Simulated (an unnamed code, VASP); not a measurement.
Rh in VASP and in the unnamed code

The input INCAR:

```
SYSTEM = Rh
  PREC = Accurate
  ENCUT = 520
  EDIFF = 1E-7
  ISMEAR = 0
  SIGMA = 0.15
  LREAL = .False.
  LASPH = .True.
  NELM = 100
  ALGO = Fast
  ISIF = 2
  LWAVE = .False.
  LCHARG = .True.
  GGA = PS
  LELF = .True.
  LVHAR = .True.
  NBANDS = 14
```

Contents of KPOINTS:

```
Automatic mesh
0
Gamma
  22 22 22
  0 0 0
```

POSCAR

```
Rh
1.0
    0.0000000000      1.9966275000      1.8540112500
    1.9966275000      0.0000000000      1.8540112500
    1.9966275000      1.9966275000      0.0000000000
Rh
1
Direct
    0.0000000000      0.0000000000      0.0000000000
```

Input for the unnamed code:

```yaml
crystal:
  lattice:
    - [0.0, 1.9966275, 1.85401125]
    - [1.9966275, 0.0, 1.85401125]
    - [1.9966275, 1.9966275, 0.0]
  atoms:
    - { symbol: Rh, position: [0.0, 0.0, 0.0] }
basis:
  ecutwfc: 420
kpoints:
  mp_grid: { grid: [22, 22, 22] }
hamiltonian:
  xc: pbesol
scf:
  occupations: { method: gaussian, width: 0.15 }
output:
  forces: true
  stress: true
  eigenvalues: true
```

Change from the starting cell: strain +0.050 along x and y, -0.025 along z, atoms carried along.

Alike in both runs: task single point; functional PBEsol; k mesh 22 × 22 × 22; occupations gaussian, width 0.15 eV; no spin polarisation.

|  | VASP | unnamed code |
| --- | --- | --- |
| version | VASP 6.6.1 | unnamed code |
| potentials or method | VASP PAW PBE potentials, release 64 (Rh_pv) | scalar-relativistic, plane waves, PAW |
| plane-wave cutoff (eV) | 520 | 420 |
| valence electrons in the cell | 15 | 17 |

```tsv
	VASP	unnamed code	unnamed code less VASP
gap on the k mesh at the Fermi level (eV)	none	none	-
pressure (GPa)	-20.5	-20.4	+0.08
traceless stress, the component that is largest in VASP (GPa)	9.04	9.06	+0.023
```

VASP's potentials were made for PBE, not for PBEsol. A gap of «none» marks a metal or a gap that the smearing closes. VASP's potentials hold 15 valence electrons a cell and the unnamed code's 17, so a difference there can come from the potentials and not from the codes.

Cost of the runs:

|  | VASP | unnamed code |
| --- | --- | --- |
| wall time | not given | 5.6 s |
| run on | 1 core | 1 thread |
| processor | Intel Xeon Platinum 8375C (Ice Lake) | Intel Xeon Platinum 8488C (Sapphire Rapids) |
| launch command | `mpirun -np 1 vasp_std > vasp.out` | `dft run input.yaml --threads 1 --pin off --max-ram 2560MiB --backend cpu --events-out ev --progress --plain --runs-dir out` |

Each run was timed once on a host shared with other jobs, which can slow it. A run may also have computed things that aren't shown. The unnamed code was a development build.
